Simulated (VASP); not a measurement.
**GaAs: G0W0 quasiparticle levels with PBE**

GaAs:

```
Ga As
1.0
     0.00000    2.83309    2.83309
     2.83309    0.00000    2.83309
     2.83309    2.83309    0.00000
Ga As
1 1
Direct
  0.00000 0.00000 0.00000
  0.25000 0.25000 0.25000
```

* Program: VASP 6.6.1
* Task: G0W0 quasiparticle levels
* Functional: PBE
* Potentials or basis: VASP PAW PBE potentials, release 64 (Ga_d_GW, As_GW)
* Cutoff: 500 eV
* k mesh: 4 × 4 × 4
* Occupations: gaussian, width 0.01 eV
* Spin: no spin polarisation
* Dipole correction: no
* GW scheme: G0W0
* GW iterations: 1
* Cutoff of the response function: 150
* Frequency points: 96
* Empty bands: 189
* Further INCAR settings: ALGO = EVGW0; EDIFF = 1e-08; NBANDS = 198

* Quasiparticle gap: 1.33 eV
* Least direct quasiparticle gap: 1.33 eV
* Band gap of the starting levels on the mesh: 0.45 eV
* Least direct gap of the starting levels on the mesh: 0.45 eV

It took 4.1 min on 1 thread of Intel(R) Xeon(R) Platinum 8488C (Sapphire Rapids), on a shared host, peak memory 0.53 GiB.

Caveat: the k points lie up to 0.48 Å⁻¹ apart; bands, screening cutoff and mesh are small and nothing is extrapolated, so the quasiparticle values aren't converged.
